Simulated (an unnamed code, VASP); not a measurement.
**One calculation of W, two programs**

The input POSCAR:

```
W
1.0
    0.0000000000      2.0300000000      2.1924000000
    2.0300000000      0.0000000000      2.1924000000
    2.0300000000      2.0300000000      0.0000000000
W
1
Direct
    0.0000000000      0.0000000000      0.0000000000
```

The input INCAR.step1:

```
PREC = Accurate
ENCUT = 520
ISMEAR = 0
SIGMA = 0.15
LREAL = F
LASPH = T
NELM = 100
NBANDS = 13
GGA = PE
ALGO = Normal
EDIFF = 1E-4
LWAVE = T
LCHARG = F
```

INCAR.step2

```
PREC = Accurate
ENCUT = 520
EDIFF = 1E-6
ISMEAR = 0
SIGMA = 0.15
LREAL = F
LASPH = T
NELM = 100
ALGO = Normal
ISIF = 2
LWAVE = F
LCHARG = F
METAGGA = R2SCAN
LMIXTAU = T
NBANDS = 13
ISTART = 1
```

The input KPOINTS:

```
Automatic mesh
0
Gamma
  20 20 20
```

Input for the unnamed code:

```yaml
crystal:
  lattice:
    - [0.0, 2.03, 2.1924]
    - [2.03, 0.0, 2.1924]
    - [2.03, 2.03, 0.0]
  atoms:
    - { symbol: W, position: [0.0, 0.0, 0.0] }
basis:
  ecutwfc: 500
kpoints:
  mp_grid: { grid: [20, 20, 20] }
hamiltonian:
  xc: r2scan
scf:
  occupations: { method: gaussian, width: 0.15 }
output:
  forces: true
  stress: true
  eigenvalues: true
```

Change from the starting cell: strain +0.000 along x and y, +0.080 along z, atoms carried along.

Alike in both runs: task single point; functional r2SCAN; k mesh 20 × 20 × 20; occupations gaussian, width 0.15 eV; no spin polarisation.

|  | VASP | unnamed code |
| --- | --- | --- |
| version | VASP 6.6.1 | unnamed code |
| potentials or method | VASP PAW PBE potentials, release 64 (W_sv) | scalar-relativistic, plane waves, PAW |
| plane-wave cutoff (eV) | 520 | 500 |
| valence electrons in the cell | 14 | 14 |

|  | VASP | unnamed code | unnamed code less VASP |
| --- | --- | --- | --- |
| gap on the k mesh at the Fermi level (eV) | none | none | - |
| pressure (GPa) | -25.5 | -26.1 | -0.64 |
| traceless stress, the component that is largest in VASP (GPa) | 10.29 | 10.24 | -0.052 |

VASP's potentials were made for PBE, not for r2SCAN. A gap of «none» marks a metal or a gap that the smearing closes. With one functional, cell and mesh, what is left measures potentials, basis and numerics.

Spin-orbit coupling is off throughout.
